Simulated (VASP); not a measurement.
# AlN (P6_3mc) in VASP: notebook, part 2 of 3

VASP 6.6.1.

## Step 3: Single point, PBEsol

Contents of INCAR:

```
PREC = Accurate
ENCUT = 520
EDIFF = 1E-7
ISMEAR = 0
SIGMA = 0.02
LREAL = F
LASPH = T
NELM = 80
ALGO = Normal
ISIF = 2
LWAVE = F
LCHARG = F
GGA = PS
NBANDS = 16
```

Contents of KPOINTS:

```
Automatic mesh
0
Gamma
  9 9 6
```

Contents of POSCAR:

```
AlN
1.0
    3.1137832728      0.0000000029      0.0000000000
   -1.5568916389      2.6966154147      0.0000000000
    0.0000000000      0.0000000000      4.9835883025
Al N
2 2
Direct
    0.3333333333      0.6666666667     -0.0034913258
    0.6666666667      0.3333333333      0.4965086742
    0.3333333333      0.6666666667      0.3784913258
    0.6666666667      0.3333333333      0.8784913258
```

Potentials or basis: VASP PAW PBE potentials, release 64 (Al, N).

Started as:

```
$ cat potpaw_PBE.64/Al/POTCAR potpaw_PBE.64/N/POTCAR > POTCAR
$ mpirun -np 1 vasp_std > vasp.out
```

OUTCAR:

```text
PREC = Accurate
   ENCUT = 520
   EDIFF = 1E-7
   ISMEAR = 0
   LREAL = F
   LASPH = T
   NELM = 80
   ISIF = 2
   GGA = PS

 ion  position               nearest neighbor table
   1  0.333  0.667  0.997-   4 1.89   4 1.89   4 1.89   3 1.90   2 3.07   2 3.07   2 3.07   2 3.07
                             2 3.07   2 3.07
   2  0.667  0.333  0.497-   3 1.89   3 1.89   3 1.89   4 1.90   1 3.07   1 3.07   1 3.07   1 3.07
                             1 3.07   1 3.07
   3  0.333  0.667  0.378-   2 1.89   2 1.89   2 1.89   1 1.90
   4  0.667  0.333  0.878-   1 1.89   1 1.89   1 1.89   2 1.90

  LATTYP: Found a hexagonal cell.
 ALAT       =     3.1137832728
 C/A-ratio  =     1.6004929906

  Lattice vectors:

 A1 = (   3.1137832728,   0.0000000029,   0.0000000000)
 A2 = (  -1.5568916389,   2.6966154147,   0.0000000000)
 A3 = (   0.0000000000,   0.0000000000,   4.9835883025)

Analysis of symmetry for initial positions (statically):
=====================================================================
 Subroutine PRICEL returns:
 Original cell was already a primitive cell.

 Routine SETGRP: Setting up the symmetry group for a
 hexagonal supercell.

 Subroutine GETGRP returns: Found 12 space group operations
 (whereof  6 operations were pure point group operations)
 out of a pool of 24 trial point group operations.

The static configuration has the point symmetry C_3v.
 The point group associated with its full space group is C_6v.

Analysis of symmetry for dynamics (positions and initial velocities):
=====================================================================
 Subroutine PRICEL returns:
 Original cell was already a primitive cell.

 Routine SETGRP: Setting up the symmetry group for a
 hexagonal supercell.

 Subroutine GETGRP returns: Found 12 space group operations
 (whereof  6 operations were pure point group operations)
 out of a pool of 24 trial point group operations.

The dynamic configuration has the point symmetry C_3v.
 The point group associated with its full space group is C_6v.

 Subroutine INISYM returns: Found 12 space group operations
 (whereof  6 operations are pure point group operations),
 and found     1 'primitive' translations

----------------------------------------------------------------------------------------

                                     Primitive cell

  volume of cell :      41.8456

  direct lattice vectors                    reciprocal lattice vectors
     3.113783273  0.000000003  0.000000000     0.321152730  0.185417616  0.000000000
    -1.556891639  2.696615415  0.000000000    -0.000000000  0.370835231  0.000000000
     0.000000000  0.000000000  4.983588303     0.000000000  0.000000000  0.200658630

  length of vectors
     3.113783273  3.113783273  4.983588303     0.370835231  0.370835231  0.200658630

  position of ions in fractional coordinates (direct lattice)
     0.333333333  0.666666667  0.996508674
     0.666666667  0.333333333  0.496508674
     0.333333333  0.666666667  0.378491326
     0.666666667  0.333333333  0.878491326

  ion indices of the primitive-cell ions
   primitive index   ion index
                 1           1
                 2           2
                 3           3
                 4           4

----------------------------------------------------------------------------------------

 KPOINTS: Automatic mesh

Automatic generation of k-mesh.
 Grid dimensions read from file:
 generate k-points for:    9    9    6

 Generating k-lattice:

  Cartesian coordinates                     Fractional coordinates (reciprocal lattice)
     0.035683637  0.020601957  0.000000000     0.111111111  0.000000000  0.000000000
    -0.000000000  0.041203915  0.000000000     0.000000000  0.111111111  0.000000000
     0.000000000  0.000000000  0.033443105     0.000000000  0.000000000  0.166666667

  Length of vectors
     0.041203915  0.041203915  0.033443105

  Shift w.r.t. Gamma in fractional coordinates (k-lattice)
     0.000000000  0.000000000  0.000000000

 Subroutine IBZKPT returns following result:
 ===========================================

 Found     48 irreducible k-points:

 Following reciprocal coordinates:
            Coordinates               Weight
  0.000000  0.000000  0.000000      1.000000
  0.111111  0.000000  0.000000      6.000000
  0.222222  0.000000  0.000000      6.000000
  0.333333  0.000000  0.000000      6.000000
  0.444444  0.000000  0.000000      6.000000
  0.111111  0.111111  0.000000      6.000000
[... 16 lines left out ...]
  0.333333  0.222222  0.166667     24.000000
  0.333333  0.333333  0.166667      4.000000
 [... further k-points ...]
   k-points           NKPTS =     48   k-points in BZ     NKDIM =     48   number of bands    NBANDS=     16
   number of dos      NEDOS =    301   number of ions     NIONS =      4
   total plane-waves  NPLWV =  23040
   dimension x,y,z NGX =    24 NGY =   24 NGZ =   40
   dimension x,y,z NGXF=    48 NGYF=   48 NGZF=   80
   ions per type =               2   2
   NGX,Y,Z   is equivalent  to a cutoff of  12.81, 12.81, 13.34 a.u.
   NGXF,Y,Z  is equivalent  to a cutoff of  25.63, 25.63, 26.69 a.u.
 SYSTEM =  unknown system
   PREC   = accura    normal or accurate (medium, high low for compatibility)
   ISTART =      0    job   : 0-new  1-cont  2-samecut
   ICHARG =      2    charge: 1-file 2-atom 10-const
   ISPIN  =      1    spin polarized calculation?
   LNONCOLLINEAR =      F non collinear calculations
   LSORBIT =      F    spin-orbit coupling
   LASPH  =      T    aspherical Exc in radial PAW
   ENCUT  =  520.0 eV  38.22 Ry    6.18 a.u.   5.79  5.79  9.27*2*pi/ulx,y,z
   NELM   =     80;   NELMIN=  2; NELMDL= -5     # of ELM steps
   EDIFF  = 0.1E-06   stopping-criterion for ELM
   LREAL  =      F    real-space projection
   EDIFFG = 0.1E-05   stopping-criterion for IOM
   NSW    =      0    number of steps for IOM
   IBRION =     -1    ionic relax: 0-MD 1-quasi-New 2-CG
   NFREE  =      0    steps in history (QN), initial steepest desc. (CG)
   ISIF   =      2    stress and relaxation
   ISYM   =      2    0-nonsym 1-usesym 2-fastsym
   POTIM  = 0.5000    time-step for ionic-motion
   TEBEG  =    0.0;   TEEND  =   0.0 temperature during run
   PSTRESS=    0.0 pullay stress
   NELECT =      16.0000    total number of electrons
   NUPDOWN=      -1.0000    fix difference up-down
   EMIN   =  10.00;   EMAX   =-10.00  energy-range for DOS
   EFERMI =   0.00;   METHOD = LEGACY
   ISMEAR =     0;   SIGMA  =   0.02  broadening in eV -4-tet -1-fermi 0-gaus
   EFERMI_NEDOS =   21; number of points for ismear=-14 and -15
   IALGO  =     38    algorithm
   IMIX   =      4    mixing-type and parameters
     AMIX     =   0.40;   BMIX     =  1.00
     AMIX_MAG =   1.60;   BMIX_MAG =  1.00
  volume/ion in A,a.u.               =      10.46        70.60
  Fermi-wavevector in a.u.,A,eV,Ry     =   1.188224  2.245418 19.209742  1.411876
  Thomas-Fermi vector in A             =   2.324358
   LORBIT       =      0    0 simple, 1 ext, 2 COOP (PROOUT), +10 PAW based schemes
   GGA     = PS    functional components
   LHFCALC =     F    Hartree Fock is set to
   AEXX    =    0.0000 exact exchange contribution
   IVDW    =     0    specifies the selected vdW correction
   LEPSILON=     F    determine dielectric tensor
   LRPA    =     F    only Hartree local field effects (RPA)
 non-spin polarized calculation
 Gauss-broadening in eV      SIGMA  =   0.02
  energy-cutoff  :      520.00
  volume of cell :       41.85
 maximum number of plane-waves:      1152
 NGX is ok and might be reduce to    24
   NGX = 11   NGY = 11   NGZ = 19

 number of electron      15.9999997 magnetization

 Free energy of the ion-electron system (eV)
  ---------------------------------------------------
  ext. energy  EPLUGINS =         0.00000000
  ---------------------------------------------------
  free energy    TOTEN  =       -31.31239786 eV

  energy without entropy =      -31.31239786  energy(sigma->0) =      -31.31239786

 E-fermi :   6.1590     XC(G=0): -11.0993

 val. band max:        6.0504554958   @ k =   0.0000   0.0000   0.0000
 cond. band min:      10.1617363804   @ k =   0.0000   0.0000   0.0000
 fundamental gap:      4.1112808846
 Fermi energy:         6.1589718385

 k-point     1 :       0.0000    0.0000    0.0000
  band No.  band energies     occupation
      1      -9.1109      2.00000
      2      -6.9313      2.00000
      3       0.0006      2.00000
      4       5.1724      2.00000
      5       5.1724      2.00000
      6       5.8265      2.00000
[... 433 lines left out ...]
      3       1.2828      2.00000
      4       1.8419      2.00000
      5       1.8419      2.00000
      6       3.3210      2.00000
[... 8 lines left out ...]
     15      18.9506      0.00000
     16      21.0093      0.00000

 [... further k-points ...]
[... 5 lines left out ...]
  --------------------------------------------------------------------------------------
  -------------------------------------------------------------------------------------
  Total       -0.0060460     -0.0060460     -0.0038729     -0.0000000      0.0000000      0.0000000
  in kB       -0.2314882     -0.2314882     -0.1482836     -0.0000000      0.0000000      0.0000000
  external PRESSURE =      -0.2037533 kB  Pullay stress =       0.0000000 kB

 VOLUME and BASIS-vectors are now :
 -----------------------------------------------------------------------------
  energy-cutoff  :      520.00
  volume of cell :       41.85
      direct lattice vectors                 reciprocal lattice vectors
     3.113783273  0.000000003  0.000000000     0.321152730  0.185417616  0.000000000
    -1.556891639  2.696615415  0.000000000    -0.000000000  0.370835231  0.000000000
     0.000000000  0.000000000  4.983588303     0.000000000  0.000000000  0.200658630

 POSITION                                       TOTAL-FORCE (eV/Angst)
 -----------------------------------------------------------------------------------
     -0.00000      1.79774      4.96619        -0.000000     -0.000000     -0.000327
      1.55689      0.89887      2.47439        -0.000000      0.000000     -0.000327
     -0.00000      1.79774      1.88624         0.000000     -0.000000      0.000327
      1.55689      0.89887      4.37804        -0.000000      0.000000      0.000327
 -----------------------------------------------------------------------------------
    total drift:                               -0.000000     -0.000000      0.000364

  FREE ENERGIE OF THE ION-ELECTRON SYSTEM (eV)
  ---------------------------------------------------
  free  energy   TOTEN  =       -31.3123978645 eV

  energy  without entropy=      -31.3123978645  energy(sigma->0) =      -31.31239786
```

OSZICAR:

```text
N       E                     dE             d eps       ncg     rms          rms(c)
DAV:   1     0.384284372147E+02    0.38428E+02   -0.74547E+03  1544   0.903E+02
DAV:   2    -0.324241904383E+02   -0.70853E+02   -0.65110E+02  2184   0.186E+02
DAV:   3    -0.357378669447E+02   -0.33137E+01   -0.33052E+01  1856   0.416E+01
DAV:   4    -0.357580372105E+02   -0.20170E-01   -0.20169E-01  1960   0.364E+00
DAV:   5    -0.357583010678E+02   -0.26386E-03   -0.26385E-03  1912   0.420E-01    0.117E+01
DAV:   6    -0.313643399191E+02    0.43940E+01   -0.95586E+00  1832   0.223E+01    0.418E+00
DAV:   7    -0.313497510006E+02    0.14589E-01   -0.61391E-01  1672   0.544E+00    0.289E+00
DAV:   8    -0.313169537798E+02    0.32797E-01   -0.72175E-02  1696   0.227E+00    0.596E-01
DAV:   9    -0.313121086920E+02    0.48451E-02   -0.12534E-02  2000   0.833E-01    0.250E-01
DAV:  10    -0.313124751556E+02   -0.36646E-03   -0.14501E-03  1648   0.245E-01    0.157E-01
DAV:  11    -0.313123993660E+02    0.75790E-04   -0.12121E-04  1768   0.806E-02    0.335E-02
DAV:  12    -0.313123983604E+02    0.10056E-05   -0.54234E-06  1808   0.199E-02    0.570E-03
DAV:  13    -0.313123978528E+02    0.50766E-06   -0.22380E-06  1880   0.111E-02    0.423E-03
DAV:  14    -0.313123978645E+02   -0.11738E-07   -0.15712E-07  1064   0.347E-03
   1 F= -.31312398E+02 E0= -.31312398E+02  d E =-.380549E-17
```

It took 22 s on 1 thread of Intel Xeon Platinum 8375C at 2.90GHz (Ice Lake), shared host; peak memory 0.16 GiB.

What came out:

```yaml
Free_energy: -31.3124 eV
Pressure: 0.0 GPa
Band_gap_on_the_k_mesh: 4.11 eV, direct
```

Caveat: the PAW data sets were made with another functional, which shifts forces and pressure a little. A k mesh can miss the band edges.

## Step 4: Single point, r2SCAN

POSCAR is that of step 3.

Contents of INCAR.step1:

```
ALGO = Normal
EDIFF = 1E-4
ENCUT = 520
GGA = PE
ISMEAR = 0
LASPH = True
LCHARG = False
LREAL = False
LWAVE = True
NBANDS = 16
NELM = 60
PREC = Accurate
SIGMA = 0.02
```

Contents of INCAR.step2:

```
ALGO = Normal
EDIFF = 1E-6
ENCUT = 520
ISIF = 2
ISMEAR = 0
ISTART = 1
LASPH = True
LCHARG = False
LMIXTAU = True
LREAL = False
LWAVE = False
METAGGA = R2SCAN
NBANDS = 16
NELM = 60
PREC = Accurate
SIGMA = 0.02
```

Contents of KPOINTS:

```
k-points
0
Gamma
  9 9 6
```

Started as:

```
$ cat potpaw_PBE.64/Al/POTCAR potpaw_PBE.64/N/POTCAR > POTCAR
$ cp INCAR.step1 INCAR
$ mpirun -np 1 vasp_std > vasp.out
$ cp INCAR.step2 INCAR
$ mpirun -np 1 vasp_std > vasp.out
```

It took 67 s on 1 thread of Intel Xeon Platinum 8375C at 2.90GHz (Ice Lake), shared host; peak memory 0.17 GiB.

The run converged. Its results:

```
Free energy            : -38.4555 eV
Pressure               : -1.6 GPa
Largest force          : 0.011 eV/Å
Band gap on the k mesh : 4.86 eV, direct
```

Forces in eV/Å, atoms in the order of the input:
```
Al   0.000  0.000  0.011
Al   0.000  0.000  0.011
N    0.000  0.000 -0.011
N    0.000  0.000 -0.011
```

Stress tensor (GPa, compression positive):
```
-1.70  0.00  0.00
 0.00 -1.70  0.00
 0.00  0.00 -1.32
```

Levels at points of the mesh, in eV from the valence-band top:
| k point | band 6 | band 7 | band 8 | band 9 | band 10 | band 11 |
| --- | --- | --- | --- | --- | --- | --- |
| (0.00, 0.00, 0.00) | -0.24 | -0.24 | 0.00 | 4.86 | 7.47 | 11.57 |
| (0.00, 0.00, 0.50) | -0.58 | -0.58 | -0.58 | 7.19 | 7.19 | 11.26 |

Caveat: the PAW data sets were made with another functional, which shifts forces and pressure a little.

(Continued in part 3 of 3.)
